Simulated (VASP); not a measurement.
Wanted: the native input for a VASP 6.6.1 run.

```
Task                   : single point
Functional             : PBE
Potentials or basis    : VASP PAW PBE potentials, release 64 (Pt, S)
Cutoff                 : 500 eV
k mesh                 : 6 × 6 × 4
Occupations            : gaussian, width 0.01 eV
Spin                   : no spin polarisation
Dipole correction      : no
Further INCAR settings : ALGO = Normal; EDIFF = 1e-06; NBANDS = 18
```

The structure of PtS2 lies in POSCAR:

```
PtS2
1.0
    3.5526240960      0.0000000000      0.0000000000
   -1.7763120480      3.0766627172      0.0000000000
    0.0000000000      0.0000000000      5.1228306077
Pt S
1 2
Direct
    0.0000000000      0.0000000000      0.0000000000
    0.3333333333      0.6666666667      0.2392542177
    0.6666666667      0.3333333333      0.7607457823
```

These files were run (other wordings do the same):

INCAR

```
PREC = Accurate
ENCUT = 500
EDIFF = 1E-6
ISMEAR = 0
SIGMA = 0.01
LREAL = F
LASPH = T
NELM = 120
ALGO = Normal
ISIF = 2
LWAVE = F
LCHARG = T
GGA = PE
LELF = T
LVHAR = T
NBANDS = 18
GGA_COMPAT = F
```

KPOINTS

```
regular mesh
0
Gamma
  6 6 4
```

Potentials or basis: VASP PAW PBE potentials, release 64 (Pt, S).

Run with:

```bash
$ cat potpaw_PBE.64/Pt/POTCAR potpaw_PBE.64/S/POTCAR > POTCAR
$ mpirun -np 1 vasp_std > vasp.out
```

It gave:

```json
{
  "Pressure": "3.2 GPa",
  "Largest force": "0.026 eV/Å",
  "Band gap on the k mesh": "0.85 eV (least direct gap 1.42 eV)"
}
```

Caveat: the cell stands under pressure; spin-orbit coupling is left out, which moves the levels of the heavy elements.

Run time: 22 s on 1 thread of Intel Xeon 8481C (shared host), peak memory 0.18 GiB.
